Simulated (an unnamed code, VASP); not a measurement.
# Two plane-wave programs on RbAu2

The input INCAR:

```
PREC = Accurate
ENCUT = 600
EDIFF = 1E-6
ISMEAR = 0
SIGMA = 0.1
LREAL = False
LASPH = True
NELM = 60
ALGO = Fast
ISIF = 3
LWAVE = False
LCHARG = False
GGA = PE
IBRION = 2
NSW = 100
EDIFFG = -0.01
```

KPOINTS

```
regular mesh
0
Gamma
  12 12 10
```

POSCAR

```
RbAu2
1.0
    4.7161587834      0.0000000000      0.0000000000
   -2.3580793917      4.0843133147      0.0000000000
    0.0000000000      0.0000000000      5.0564236309
Rb Au
1 2
Direct
    0.0000000000      0.0000000000      0.5000000000
    0.3333333333      0.6666666667      0.0000000000
    0.6666666667      0.3333333333      0.0000000000
```

Input for the unnamed code:

```yaml
crystal:
  lattice:
    - [4.7161587834, 0.0, 0.0]
    - [-2.3580793917, 4.0843133147, 0.0]
    - [0.0, 0.0, 5.0564236309]
  atoms:
    - { symbol: Rb, position: [0.0, 0.0, 0.5] }
    - { symbol: Au, position: [0.3333333333, 0.6666666667, 0.0] }
    - { symbol: Au, position: [0.6666666667, 0.3333333333, 0.0] }
basis:
  ecutwfc: 420
kpoints:
  mp_grid: { grid: [12, 12, 10] }
hamiltonian:
  xc: pbe
scf:
  occupations: { method: gaussian, width: 0.1 }
output:
  forces: true
  stress: true
  eigenvalues: true
relax:
  adjacent_minimum: "off"
  f_tol: 0.01
  max_steps: 80
  cell: { stress_tol: 0.05 }
```

Alike in both runs: task relaxation of cell and atoms; functional PBE; k mesh 12 × 12 × 10; occupations gaussian, width 0.1 eV; no spin polarisation.

```csv
,VASP,unnamed code
version,VASP 6.6.1,unnamed code
potentials or method,"VASP PAW PBE potentials, release 64 (Rb_sv, Au)","scalar-relativistic, plane waves, PAW"
plane-wave cutoff (eV),600,420
valence electrons in the cell,31,47
```

VASP gave:

- gap on the k mesh at the Fermi level, each at its own relaxed structure (eV): none
- relaxed volume (Å³/atom): 32.10
- relaxed length of the cell vector where the two differ most in proportion (Å): 4.722

Q: What did the unnamed code give for the same quantities?

A: gap on the k mesh at the Fermi level, each at its own relaxed structure (eV): none; relaxed volume (Å³/atom): 32.12; relaxed length of the cell vector where the two differ most in proportion (Å): 4.724.

A gap of «none» marks a metal or a gap that the smearing closes. VASP's potentials hold 31 valence electrons a cell and the unnamed code's 47, so a difference there can come from the potentials and not from the codes.

Neither program's run includes spin-orbit coupling.

How long it took:

- unnamed code: 81 s of wall time on 1 thread of an Arm Neoverse V1, started by `dft run input.yaml --threads 1 --pin off --max-ram 2048MiB --backend cpu --events-out ev --progress --plain --runs-dir out`.

Each time is that of a single run on a host shared with other jobs, which can slow it. The unnamed code's time covers its whole relaxation, of 5 steps. The unnamed code was a development build.
